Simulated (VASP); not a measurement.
A run of VASP 6.6.1 is set up as follows.

File INCAR:

```
SYSTEM = TaTc3
PREC = Accurate
ENCUT = 600
EDIFF = 1E-6
ISMEAR = -1
SIGMA = 0.1
LREAL = .FALSE.
LASPH = .TRUE.
NELM = 60
ALGO = Normal
ISIF = 3
LWAVE = .FALSE.
LCHARG = .FALSE.
IBRION = 2
NSW = 50
EDIFFG = -0.01
```

File KPOINTS:

```
Automatic mesh
0
G
  6 6 6
  0 0 0
```

POSCAR

```
TaTc3
1.0
    3.8867906048      0.0000000000      0.0000000000
    0.0000000000      3.8867906048      0.0000000000
    0.0000000000      0.0000000000      3.8867906048
Tc Ta
3 1
Direct
    0.0000000000      0.0000000000      0.0000000000
    0.0000000000      0.5000000000      0.5000000000
    0.5000000000      0.0000000000      0.5000000000
    0.5000000000      0.5000000000      0.0000000000
```

Potentials or basis: VASP PAW LDA potentials, release 64 (Tc_pv, Ta_pv).

Launch:

```sh
$ cat potpaw_LDA.64/Tc_pv/POTCAR potpaw_LDA.64/Ta_pv/POTCAR > POTCAR
$ mpirun -np 1 vasp_std > vasp.out
```

Q: What does it give for the band gap on the k mesh?

A: Zero (bands 25 and 26 overlap by 3.54 eV).

Q: Estimate the relaxed cell.

A: a = 3.889 Å, b = 3.889 Å, c = 3.889 Å, α = 90.00°, β = 90.00°, γ = 90.00°.

Q: Estimate the space group after relaxing (to 0.1 Å).

A: Pm-3m (No. 221).

The path:
```csv
step,energy change (eV),largest force (eV/Å),pressure (GPa),volume (Å³)
1,0.0000,0.0000,0.60,58.72
2,0.0017,0.0000,-1.75,59.19
3,-0.0002,0.0000,-0.04,58.84
```

Caveat: spin-orbit coupling is left out, which moves the levels of the heavy elements.

Timing: the LDA cell relaxation behind this (4 atoms in its input) took 32 s of wall time on one MPI rank of Intel Xeon 6975P-C (Granite Rapids). The host was shared with other jobs.
